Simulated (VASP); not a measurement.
Set up this calculation in VASP 6.6.1, as the native input.

| Quantity | Value |
| --- | --- |
| Task | single point |
| Functional | PBE |
| Potentials or basis | VASP PAW PBE potentials, release 64 (Mg, Cd, Te) |
| Cutoff | 520 eV |
| k mesh | 6 × 6 × 2 |
| Occupations | gaussian, width 0.02 eV |
| Spin | no spin polarisation |
| Dipole correction | no |
| k mesh for the DOS | 9 × 9 × 3 |
| Occupations for the DOS | tetrahedron |
| Further INCAR settings | ALGO = Normal; EDIFF = 1e-06 |

Crystal: Mg3CdTe4.

```
CELL_PARAMETERS angstrom
4.63180 0.00000 0.00000
0.00000 4.63180 0.00000
0.00000 0.00000 13.01950
ATOMIC_POSITIONS crystal
Mg 0.50000 0.50000 0.25217
Mg 0.00000 0.00000 0.50000
Mg 0.50000 0.50000 0.74783
Cd 0.00000 0.00000 0.00000
Te 0.50000 0.00000 0.37607
Te 0.00000 0.50000 0.62393
Te 0.50000 0.00000 0.87094
Te 0.00000 0.50000 0.12906
```

One way to write it, as run:

POSCAR

```
Mg3CdTe4
1.0
    4.6317990000      0.0000000000      0.0000000000
    0.0000000000      4.6317990000      0.0000000000
    0.0000000000      0.0000000000     13.0194981000
Mg Cd Te
3 1 4
Direct
    0.5000000000      0.5000000000      0.2521660000
    0.0000000000      0.0000000000      0.5000000000
    0.5000000000      0.5000000000      0.7478340000
    0.0000000000      0.0000000000      0.0000000000
    0.5000000000      0.0000000000      0.3760710000
    0.0000000000      0.5000000000      0.6239290000
    0.5000000000      0.0000000000      0.8709410000
    0.0000000000      0.5000000000      0.1290590000
```

INCAR.step1

```
SYSTEM = Mg3CdTe4
  PREC = Accurate
  ENCUT = 520
  EDIFF = 1E-6
  ISMEAR = 0
  SIGMA = 0.02
  LREAL = .FALSE.
  LASPH = .TRUE.
  NELM = 100
  ALGO = Normal
  ISIF = 2
  LWAVE = .FALSE.
  LCHARG = .TRUE.
  GGA = PE
  NBANDS = 31
```

KPOINTS.step1

```
regular mesh
0
G
  6 6 2
  0 0 0
```

INCAR.step2

```
SYSTEM = Mg3CdTe4
  PREC = Accurate
  ENCUT = 520
  EDIFF = 1E-6
  ISMEAR = -5
  SIGMA = 0.02
  LREAL = .FALSE.
  LASPH = .TRUE.
  NELM = 100
  ALGO = Normal
  ISIF = 2
  LWAVE = .FALSE.
  LCHARG = .FALSE.
  GGA = PE
  LORBIT = 11
  NEDOS = 1001
  ICHARG = 11
```

KPOINTS.step2

```
regular mesh
0
G
  9 9 3
  0 0 0
```

Potentials or basis: VASP PAW PBE potentials, release 64 (Mg, Cd, Te).

Launch:

```console
$ cat potpaw_PBE.64/Mg/POTCAR potpaw_PBE.64/Cd/POTCAR potpaw_PBE.64/Te/POTCAR > POTCAR
$ cp INCAR.step1 INCAR
$ cp KPOINTS.step1 KPOINTS
$ mpirun -np 1 vasp_std > vasp.out
$ cp INCAR.step2 INCAR
$ cp KPOINTS.step2 KPOINTS
$ mpirun -np 1 vasp_std > vasp.out
```

Results of the run:

* Valence electrons inside the program's atomic spheres: Mg 0.32; Cd 10.28; Te 3.48, 3.45 (each value once)

It took 2.4 min on 1 thread of AMD EPYC 9R45 96-Core Processor (Zen 5) (shared host), peak memory 0.44 GiB.
